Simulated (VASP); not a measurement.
# Mn3SnN (Pm-3m) in VASP: further runs

The runs below take Mn3SnN through single point, with LDA.

Program: VASP 6.6.1. These are calculated values, not measurements. Logs are shortened: lines on timing, memory, paths and dates and some standing lists are left out, and cuts for length are marked.

## 1. The cell of the first run

It takes space group Pm-3m (No. 221, cubic). The conventional cell has a = 3.879 Å, b = 3.879 Å, c = 3.879 Å, α = 90.00°, β = 90.00°, γ = 90.00°. Mn (site symmetry 4/mmm) has 2 N at 1.94 Å within 2.6 Å. Within 3.6 Å of Sn (site symmetry m-3m) lie 12 Mn at 2.74 Å and 8 N at 3.36 Å. N (site symmetry m-3m) has 6 Mn at 1.94 Å within 2.6 Å.

## 2. Single point, LDA, collinear spin, ferromagnetic start

Input file INCAR:

```
SYSTEM = Mn3SnN
PREC = Accurate ; ENCUT = 600
EDIFF = 1E-6 ; ISMEAR = -1
SIGMA = 0.1 ; LREAL = .False.
LASPH = .True. ; NELM = 200
ALGO = Normal ; ISIF = 2
LWAVE = .False. ; LCHARG = .False.
ISPIN = 2 ; MAGMOM = 4 4 4 0 0
LORBIT = 11 ; LMAXMIX = 4
NBANDS = 41 ; GGA_COMPAT = .False.
```

Input file KPOINTS:

```
regular mesh
0
Gamma
  6 6 6
  0 0 0
```

Input file POSCAR:

```
Mn3SnN
1.0
    3.8789410000      0.0000000000      0.0000000000
    0.0000000000      3.8789410000      0.0000000000
    0.0000000000      0.0000000000      3.8789410000
Mn Sn N
3 1 1
Direct
    0.0000000000      0.5000000000      0.5000000000
    0.5000000000      0.0000000000      0.5000000000
    0.5000000000      0.5000000000      0.0000000000
    0.0000000000      0.0000000000      0.0000000000
    0.5000000000      0.5000000000      0.5000000000
```

Potentials or basis: VASP PAW LDA potentials, release 64 (Mn_pv, Sn_d, N).

The run is started by

```bash
$ cat potpaw_LDA.64/Mn_pv/POTCAR potpaw_LDA.64/Sn_d/POTCAR potpaw_LDA.64/N/POTCAR > POTCAR
$ mpirun -np 1 vasp_std > vasp.out
```

OUTCAR:

```text
SYSTEM = Mn3SnN
   PREC = Accurate
   ENCUT = 600
   EDIFF = 1E-6
   ISMEAR = -1
   LREAL = .False.
   LASPH = .True.
   NELM = 200
   ISIF = 2
   ISPIN = 2
   LORBIT = 11

 ion  position               nearest neighbor table
   1  0.000  0.500  0.500-   5 1.94   5 1.94   4 2.74   2 2.74   3 2.74   4 2.74   2 2.74   4 2.74
                             4 2.74   2 2.74   3 2.74   3 2.74   3 2.74   2 2.74
   2  0.500  0.000  0.500-   5 1.94   5 1.94   4 2.74   1 2.74   3 2.74   4 2.74   1 2.74   3 2.74
                             3 2.74   3 2.74   1 2.74   4 2.74   4 2.74   1 2.74
   3  0.500  0.500  0.000-   5 1.94   5 1.94   4 2.74   1 2.74   1 2.74   2 2.74   2 2.74   2 2.74
                             4 2.74   2 2.74   1 2.74   4 2.74   1 2.74   4 2.74
   4  0.000  0.000  0.000-   1 2.74   2 2.74   3 2.74   1 2.74   2 2.74   1 2.74   3 2.74   1 2.74
                             2 2.74   3 2.74   2 2.74   3 2.74
   5  0.500  0.500  0.500-   1 1.94   2 1.94   3 1.94   3 1.94   2 1.94   1 1.94

  LATTYP: Found a simple cubic cell.
 ALAT       =     3.8789410000

  Lattice vectors:

 A1 = (   3.8789410000,   0.0000000000,   0.0000000000)
 A2 = (   0.0000000000,   3.8789410000,   0.0000000000)
 A3 = (   0.0000000000,   0.0000000000,   3.8789410000)

Analysis of symmetry for initial positions (statically):
=====================================================================
 Subroutine PRICEL returns:
 Original cell was already a primitive cell.

 Routine SETGRP: Setting up the symmetry group for a
 simple cubic supercell.

 Subroutine GETGRP returns: Found 48 space group operations
 (whereof 48 operations were pure point group operations)
 out of a pool of 48 trial point group operations.

The static configuration has the point symmetry O_h .

Analysis of symmetry for dynamics (positions and initial velocities):
=====================================================================
 Subroutine PRICEL returns:
 Original cell was already a primitive cell.

 Routine SETGRP: Setting up the symmetry group for a
 simple cubic supercell.

 Subroutine GETGRP returns: Found 48 space group operations
 (whereof 48 operations were pure point group operations)
 out of a pool of 48 trial point group operations.

The dynamic configuration has the point symmetry O_h .

Analysis of structural, dynamic, and magnetic symmetry:
=====================================================================
 Subroutine PRICEL returns:
 Original cell was already a primitive cell.

 Routine SETGRP: Setting up the symmetry group for a
 simple cubic supercell.

 Subroutine GETGRP returns: Found 48 space group operations
 (whereof 48 operations were pure point group operations)
 out of a pool of 48 trial point group operations.

The overall configuration has the point symmetry O_h .

 Subroutine INISYM returns: Found 48 space group operations
 (whereof 48 operations are pure point group operations),
 and found     1 'primitive' translations

----------------------------------------------------------------------------------------

                                     Primitive cell

  volume of cell :      58.3633

  direct lattice vectors                    reciprocal lattice vectors
     3.878941000  0.000000000  0.000000000     0.257802323  0.000000000  0.000000000
     0.000000000  3.878941000  0.000000000     0.000000000  0.257802323  0.000000000
     0.000000000  0.000000000  3.878941000     0.000000000  0.000000000  0.257802323

  length of vectors
     3.878941000  3.878941000  3.878941000     0.257802323  0.257802323  0.257802323

  position of ions in fractional coordinates (direct lattice)
     0.000000000  0.500000000  0.500000000
     0.500000000  0.000000000  0.500000000
     0.500000000  0.500000000  0.000000000
     0.000000000  0.000000000  0.000000000
     0.500000000  0.500000000  0.500000000

  ion indices of the primitive-cell ions
   primitive index   ion index
                 1           1
                 2           2
                 3           3
                 4           4
                 5           5

----------------------------------------------------------------------------------------

 KPOINTS: regular mesh

Automatic generation of k-mesh.
 Grid dimensions read from file:
 generate k-points for:    6    6    6

 Generating k-lattice:

  Cartesian coordinates                     Fractional coordinates (reciprocal lattice)
     0.042967054  0.000000000  0.000000000     0.166666667  0.000000000  0.000000000
     0.000000000  0.042967054  0.000000000     0.000000000  0.166666667  0.000000000
     0.000000000  0.000000000  0.042967054     0.000000000  0.000000000  0.166666667

  Length of vectors
     0.042967054  0.042967054  0.042967054

  Shift w.r.t. Gamma in fractional coordinates (k-lattice)
     0.000000000  0.000000000  0.000000000

 Subroutine IBZKPT returns following result:
 ===========================================

 Found     20 irreducible k-points:

 Following reciprocal coordinates:
            Coordinates               Weight
  0.000000  0.000000  0.000000      1.000000
  0.166667  0.000000  0.000000      6.000000
  0.333333  0.000000  0.000000      6.000000
  0.500000  0.000000  0.000000      3.000000
  0.166667  0.166667  0.000000     12.000000
  0.333333  0.166667  0.000000     24.000000
[... 12 lines left out ...]
  0.500000  0.500000  0.333333      6.000000
  0.500000  0.500000  0.500000      1.000000
   k-points           NKPTS =     20   k-points in BZ     NKDIM =     20   number of bands    NBANDS=     41
   number of dos      NEDOS =    301   number of ions     NIONS =      5
   total plane-waves  NPLWV =  32768
   dimension x,y,z NGX =    32 NGY =   32 NGZ =   32
   dimension x,y,z NGXF=    64 NGYF=   64 NGZF=   64
   ions per type =               3   1   1
   NGX,Y,Z   is equivalent  to a cutoff of  13.71, 13.71, 13.71 a.u.
   NGXF,Y,Z  is equivalent  to a cutoff of  27.43, 27.43, 27.43 a.u.
 SYSTEM =  Mn3SnN
   PREC   = accura    normal or accurate (medium, high low for compatibility)
   ISTART =      0    job   : 0-new  1-cont  2-samecut
   ICHARG =      2    charge: 1-file 2-atom 10-const
   ISPIN  =      2    spin polarized calculation?
   LNONCOLLINEAR =      F non collinear calculations
   LSORBIT =      F    spin-orbit coupling
   LASPH  =      T    aspherical Exc in radial PAW
   ENCUT  =  600.0 eV  44.10 Ry    6.64 a.u.   7.75  7.75  7.75*2*pi/ulx,y,z
   NELM   =    200;   NELMIN=  2; NELMDL= -5     # of ELM steps
   EDIFF  = 0.1E-05   stopping-criterion for ELM
   LREAL  =      F    real-space projection
   EDIFFG = 0.1E-04   stopping-criterion for IOM
   NSW    =      0    number of steps for IOM
   IBRION =     -1    ionic relax: 0-MD 1-quasi-New 2-CG
   NFREE  =      0    steps in history (QN), initial steepest desc. (CG)
   ISIF   =      2    stress and relaxation
   ISYM   =      2    0-nonsym 1-usesym 2-fastsym
   POTIM  = 0.5000    time-step for ionic-motion
   TEBEG  =    0.0;   TEEND  =   0.0 temperature during run
   PSTRESS=    0.0 pullay stress
   NELECT =      58.0000    total number of electrons
   NUPDOWN=      -1.0000    fix difference up-down
   EMIN   =  10.00;   EMAX   =-10.00  energy-range for DOS
   EFERMI =   0.00;   METHOD = LEGACY
   ISMEAR =    -1;   SIGMA  =   0.10  broadening in eV -4-tet -1-fermi 0-gaus
   EFERMI_NEDOS =   21; number of points for ismear=-14 and -15
   IALGO  =     38    algorithm
   IMIX   =      4    mixing-type and parameters
     AMIX     =   0.40;   BMIX     =  1.00
     AMIX_MAG =   1.60;   BMIX_MAG =  1.00
  volume/ion in A,a.u.               =      11.67        78.77
  Fermi-wavevector in a.u.,A,eV,Ry     =   1.633695  3.087236 36.313398  2.668959
  Thomas-Fermi vector in A             =   2.725457
   LORBIT       =     11    0 simple, 1 ext, 2 COOP (PROOUT), +10 PAW based schemes
   GGA     = CA    functional components
   LHFCALC =     F    Hartree Fock is set to
   AEXX    =    0.0000 exact exchange contribution
   IVDW    =     0    specifies the selected vdW correction
   LEPSILON=     F    determine dielectric tensor
   LRPA    =     F    only Hartree local field effects (RPA)
 spin polarized calculation
  energy-cutoff  :      600.00
  volume of cell :       58.36
 maximum number of plane-waves:      1980
 NGX is ok and might be reduce to    32

 number of electron      58.0000000 magnetization      12.0000000

 number of electron      57.9999971 magnetization       2.2487759

 Free energy of the ion-electron system (eV)
  ---------------------------------------------------
  ext. energy  EPLUGINS =         0.00000000
  ---------------------------------------------------
  free energy    TOTEN  =       -45.25341057 eV

  energy without entropy =      -45.08954660  energy(sigma->0) =      -45.17147858

 E-fermi :  10.9887     XC(G=0): -13.5009

 val. band max:       10.9874331005   @ k =   0.0000   0.0000   0.0000
 cond. band min:      10.9910701173   @ k =   0.3333   0.1667   0.0000
 fundamental gap:      0.0036370168
 Fermi energy:        10.9887039710

 spin component 1

 k-point     1 :       0.0000    0.0000    0.0000
  band No.  band energies     occupation
      1     -37.2705      1.00000
      2     -37.2705      1.00000
      3     -37.2705      1.00000
      4     -36.9706      1.00000
      5     -36.9706      1.00000
      6     -36.9706      1.00000
[... 33 lines left out ...]
     40      18.6115      0.00000
     41      21.4115      0.00000

 k-point     2 :       0.1667    0.0000    0.0000
  band No.  band energies     occupation
      1     -37.2657      1.00000
      2     -37.2657      1.00000
      3     -37.2626      1.00000
      4     -36.9734      1.00000
      5     -36.9734      1.00000
      6     -36.9724      1.00000
[... 781 lines left out ...]
     40      18.9853      0.00000
     41      21.1500      0.00000

 k-point    20 :       0.5000    0.5000    0.5000
  band No.  band energies     occupation
      1     -37.4455      1.00000
      2     -37.1263      1.00000
      3     -37.1263      1.00000
      4     -37.0756      1.00000
      5     -37.0756      1.00000
      6     -37.0756      1.00000
[... 33 lines left out ...]
     40      19.1169      0.00000
     41      19.6005      0.00000
 Fermi energy:        10.9887039710

 spin component 2

 k-point     1 :       0.0000    0.0000    0.0000
  band No.  band energies     occupation
      1     -36.7029      1.00000
      2     -36.7029      1.00000
      3     -36.7029      1.00000
      4     -36.1082      1.00000
      5     -36.1082      1.00000
      6     -36.1082      1.00000
[... 33 lines left out ...]
     40      18.7155      0.00000
     41      21.5956      0.00000

 k-point     2 :       0.1667    0.0000    0.0000
  band No.  band energies     occupation
      1     -36.7003      1.00000
      2     -36.7003      1.00000
      3     -36.6993      1.00000
      4     -36.1143      1.00000
      5     -36.1087      1.00000
      6     -36.1087      1.00000
[... 781 lines left out ...]
     40      19.2283      0.00000
     41      21.2752      0.00000

 k-point    20 :       0.5000    0.5000    0.5000
  band No.  band energies     occupation
      1     -36.9058      1.00000
      2     -36.5764      1.00000
      3     -36.5764      1.00000
      4     -36.2039      1.00000
      5     -36.2039      1.00000
      6     -36.2039      1.00000
[... 33 lines left out ...]
     40      19.3546      0.00000
     41      19.6738      0.00000

------------------------ aborting loop because EDIFF is reached ----------------------------------------

  FORCE on cell =-STRESS in cart. coord.  units (eV):
  Direction    XX          YY          ZZ          XY          YZ          ZX
  --------------------------------------------------------------------------------------
  -------------------------------------------------------------------------------------
  Total       -6.1029339     -6.1029339     -6.1029339      0.0000000      0.0000000      0.0000000
  in kB     -167.5366103   -167.5366103   -167.5366103      0.0000000      0.0000000      0.0000000
  external PRESSURE =    -167.5366103 kB  Pullay stress =       0.0000000 kB

 VOLUME and BASIS-vectors are now :
 -----------------------------------------------------------------------------
  energy-cutoff  :      600.00
  volume of cell :       58.36
      direct lattice vectors                 reciprocal lattice vectors
     3.878941000  0.000000000  0.000000000     0.257802323  0.000000000  0.000000000
     0.000000000  3.878941000  0.000000000     0.000000000  0.257802323  0.000000000
     0.000000000  0.000000000  3.878941000     0.000000000  0.000000000  0.257802323

 POSITION                                       TOTAL-FORCE (eV/Angst)
 -----------------------------------------------------------------------------------
      0.00000      1.93947      1.93947         0.000000      0.000000      0.000000
      1.93947      0.00000      1.93947         0.000000      0.000000      0.000000
      1.93947      1.93947      0.00000         0.000000      0.000000      0.000000
      0.00000      0.00000      0.00000         0.000000      0.000000      0.000000
      1.93947      1.93947      1.93947         0.000000      0.000000      0.000000
 -----------------------------------------------------------------------------------
    total drift:                                0.000000     -0.000000     -0.000000

  FREE ENERGIE OF THE ION-ELECTRON SYSTEM (eV)
  ---------------------------------------------------
  free  energy   TOTEN  =       -45.2534105702 eV

  energy  without entropy=      -45.0895465986  energy(sigma->0) =      -45.17147858

 total charge

# of ion       s       p       d       tot
------------------------------------------
    1        0.295   6.326   5.307  11.928
    2        0.295   6.326   5.307  11.928
    3        0.295   6.326   5.307  11.928
    4        1.090   1.361  10.092  12.543
    5        1.227   2.468   0.000   3.695
--------------------------------------------------
tot          3.201  22.807  26.013  52.021

 magnetization (x)

# of ion       s       p       d       tot
------------------------------------------
    1       -0.001   0.002   0.778   0.779
    2       -0.001   0.002   0.778   0.779
    3       -0.001   0.002   0.778   0.779
    4       -0.012  -0.065   0.010  -0.068
    5       -0.004  -0.052   0.000  -0.057
--------------------------------------------------
tot         -0.020  -0.111   2.343   2.212
```

Run time: 2 min. Hardware: 1 thread of Intel Xeon 8259CL, shared host; peak memory 0.22 GiB.

What came out:

- Free energy: -45.2534 eV
- Pressure: -16.8 GPa
- Net moment: 2.25 μB per cell
- Site moments: Mn +0.78; Sn -0.07; N -0.06 μB
- Valence electrons inside the program's atomic spheres: Mn 11.93; Sn 12.54; N 3.69

Levels at points of the mesh, in eV from the Fermi level:
Spin up:
```
           k point  band 26  band 27  band 28  band 29  band 30  band 31  band 32  band 33  band 34  band 35
(0.00, 0.00, 0.00)    -0.90    -0.90    -0.58    -0.58     0.53     0.53     0.53     0.54     0.90     0.90
(0.50, 0.00, 0.00)    -1.27    -0.94    -0.94    -0.75    -0.25     0.26     0.26     0.53     1.93     2.44
(0.50, 0.50, 0.00)    -1.71    -0.95    -0.82    -0.57    -0.55    -0.36     0.82     0.82     0.87     3.64
(0.50, 0.50, 0.50)    -1.66    -1.66    -1.66    -0.56    -0.56     0.41     0.41     0.41     1.30     2.17
```
Spin down:
```tsv
k point	band 25	band 26	band 27	band 28	band 29	band 30	band 31	band 32
(0.00, 0.00, 0.00)	-0.01	-0.01	0.00	0.00	0.00	0.91	0.91	0.91
(0.50, 0.00, 0.00)	-0.87	-0.37	-0.24	-0.24	-0.19	0.38	0.74	0.74
(0.50, 0.50, 0.00)	-1.17	-1.17	-0.49	-0.20	0.04	0.41	0.52	1.27
(0.50, 0.50, 0.50)	-1.49	-1.09	-1.09	-1.09	0.42	0.42	1.07	1.07
```

Caveat: the cell stands under tension; spin-orbit coupling is left out, which moves the levels of the heavy elements; the run started ferromagnetic, and an antiferromagnetic order may lie lower in energy. With open d or f shells a metallic result of LDA can be an artefact of self-interaction; +U or a hybrid may open a gap.

[end of part 1 of 2]
